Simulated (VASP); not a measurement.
Set up this calculation in VASP 6.6.1, as the native input.

```
Task                   : single point
Functional             : PBEsol
Potentials or basis    : VASP PAW PBE potentials, release 64 (Zn)
Cutoff                 : 500 eV
k mesh                 : 14 × 14 × 7
Occupations            : fermi-dirac, width 0.05 eV
Spin                   : no spin polarisation
Dipole correction      : no
Further INCAR settings : ALGO = Normal; EDIFF = 1e-06; NBANDS = 19
```

The structure of Zn lies in POSCAR:

```
Zn
1.0
    2.6396035486      0.0000000000      0.0000000000
   -1.3198017743      2.2859637290      0.0000000000
    0.0000000000      0.0000000000      4.6475333287
Zn
2
Direct
    0.3333333333      0.6666666667      0.2500000000
    0.6666666667      0.3333333333      0.7500000000
```

One way to write it, as run:

INCAR

```
PREC = Accurate
ENCUT = 500
EDIFF = 1E-6
ISMEAR = -1
SIGMA = 0.05
LREAL = False
LASPH = True
NELM = 120
ALGO = Normal
ISIF = 2
LWAVE = False
LCHARG = True
GGA = PS
LELF = True
LVHAR = True
NBANDS = 19
GGA_COMPAT = False
```

KPOINTS

```
Automatic mesh
0
Gamma
  14 14 7
```

Potentials or basis: VASP PAW PBE potentials, release 64 (Zn).

Launch:

```sh
$ cat potpaw_PBE.64/Zn/POTCAR > POTCAR
$ mpirun -np 1 vasp_std > vasp.out
```

Results of the run:

```json
{"Pressure": "0.5 GPa", "Band gap on the k mesh": "zero (bands 12 and 13 overlap by 3.70 eV)"}
```

Caveat: the PAW data sets were made with another functional, which shifts forces and pressure a little.

Wall time 30 s on 1 thread of Intel Xeon 8481C (shared host), peak memory 0.16 GiB.
